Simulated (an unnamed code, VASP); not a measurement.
**Ge3B2C3 in VASP and in the unnamed code**

```
Ge B C
1.0
     0.00000   -4.89576    0.00000
    -4.26536    2.44788   -0.00050
     2.58136    0.00000   -5.34600
Ge B C
3 2 3
Direct
  0.22680 0.35394 0.03983
  0.73301 0.00000 0.50000
  0.87286 0.64606 0.96017
  0.06709 0.66710 0.50008
  0.39999 0.33290 0.49992
  0.11319 0.00000 0.50000
  0.33611 0.58358 0.43950
  0.75253 0.41642 0.56050
```

Alike in both runs: task single point; functional PBE; k mesh 6 × 6 × 4; occupations gaussian, width 0.2 eV; no spin polarisation.

|  | VASP | unnamed code |
| --- | --- | --- |
| version | VASP 6.6.1 | unnamed code |
| potentials or method | VASP PAW PBE potentials, release 64 (Ge_d, B, C) | scalar-relativistic, plane waves, PAW |
| plane-wave cutoff (eV) | 520 | 420 |
| valence electrons in the cell | 60 | 60 |

The unnamed code gave:

```
gap on the k mesh at the Fermi level (eV)                     : none
pressure (GPa)                                                : 0.1
traceless stress, the component that is largest in VASP (GPa) : 0.05
rms of the force components (eV/Å)                            : 0.008
```

Problem. Which values does VASP return?

Solution. gap on the k mesh at the Fermi level (eV): none; pressure (GPa): 0.1; traceless stress, the component that is largest in VASP (GPa): 0.05; rms of the force components (eV/Å): 0.012.

Atom by atom the forces differ by 0.015 eV/Å (rms over components). A gap of «none» marks a metal or a gap that the smearing closes. With one functional, cell and mesh, what is left measures potentials, basis and numerics.

How long it took:

|  | VASP | unnamed code |
| --- | --- | --- |
| wall time | not given | 15 s |
| run on | 1 core | 1 thread |
| processor | AMD EPYC 9R45 (Zen 5) | Intel Xeon Platinum 8488C (Sapphire Rapids) |
| launch command | `mpirun -np 1 vasp_std > vasp.out` | `dft run input.yaml --threads 1 --pin off --max-ram 2560MiB --backend cpu --events-out ev --progress --plain --runs-dir out` |

Each run was timed once on a host shared with other jobs, which can slow it. A run may also have computed things that aren't shown. The unnamed code was a development build.
